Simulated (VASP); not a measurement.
# Al: single point with PBE+D3(BJ)

System: Al, a slab with vacuum.

```xyz
19
Lattice="5.7276 0.0000 0.0000 4.2957 7.4403 0.0000 0.0000 0.0000 16.6765" Properties=species:S:1:pos:R:3 pbc="T T T"
Al    1.4319    0.8267    1.0000
Al    4.2957    0.8267    1.0000
Al    2.8638    3.3068    1.0000
Al    5.7276    3.3068    1.0000
Al    4.2957    5.7869    1.0000
Al    7.1595    5.7869    1.0000
Al    0.1900    1.6986    3.4405
Al    3.0314    1.6060    3.6493
Al    1.0693    4.3433    3.5876
Al    4.0857    4.3811    3.2492
Al    2.7304    6.8066    3.2798
Al    5.6450    6.8024    3.5036
Al   -0.5854    0.2775    5.8219
Al    2.3646    0.3777    5.8154
Al    1.0021    2.6367    6.0297
Al    3.6632    2.6715    5.8989
Al    2.5789    5.1408    5.5615
Al    5.1465    4.9997    5.8298
Al    5.8269    7.0626    7.9339
```

| Quantity | Value |
| --- | --- |
| Program | VASP 6.6.1 |
| Task | single point |
| Functional | PBE |
| Dispersion | D3(BJ) |
| Potentials or basis | VASP PAW PBE potentials, release 64 (Al) |
| Cutoff | 400 eV |
| k mesh | 3 × 2 × 1 |
| Occupations | fermi-dirac, width 0.1 eV |
| Spin | no spin polarisation |

```
Largest force              : 1.806 eV/Å
Band gap on the k mesh     : zero (an odd number of electrons rules out a gap without spin polarisation)
Dispersion energy per atom : -0.229 eV
```

Forces in eV/Å, atoms in the order of the input:
```
Al   0.085  0.024  0.356
Al  -0.072  0.240  0.166
Al  -0.175 -0.117  0.371
Al   0.103  0.098  0.455
Al   0.056  0.239 -0.083
Al  -0.222 -0.071  0.349
Al  -0.394  0.458 -0.155
Al  -0.366  1.125 -1.365
Al   0.304 -0.348 -0.752
Al  -0.196 -0.604  0.517
Al   0.399 -0.826  0.015
Al  -0.116 -0.452 -0.340
Al   0.354 -0.146  0.026
Al   0.496 -0.589 -0.989
Al  -0.682  0.563 -0.253
Al   0.958  0.537  0.340
Al  -0.588  0.225  0.570
Al   0.822  0.283  0.171
Al  -0.767 -0.639  0.602
```

Levels at points of the mesh, in eV from the Fermi level:
| k point | band 27 | band 28 | band 29 | band 30 | band 31 | band 32 |
| --- | --- | --- | --- | --- | --- | --- |
| (0.00, 0.00, 0.00) | -0.33 | -0.25 | -0.11 | 0.18 | 0.31 | 0.73 |
| (0.00, 0.50, 0.00) | -0.51 | -0.39 | -0.27 | -0.10 | -0.07 | 0.57 |

Wall time 2.8 min on 1 thread of Intel Xeon 8481C, with other jobs on the host, peak memory 0.53 GiB.

Caveat: the k points lie up to 0.42 Å⁻¹ apart, too coarse for converged energies and pressures of a metal; the atoms stand as in a frame of molecular dynamics; there is no dipole correction, which matters where the two faces differ.
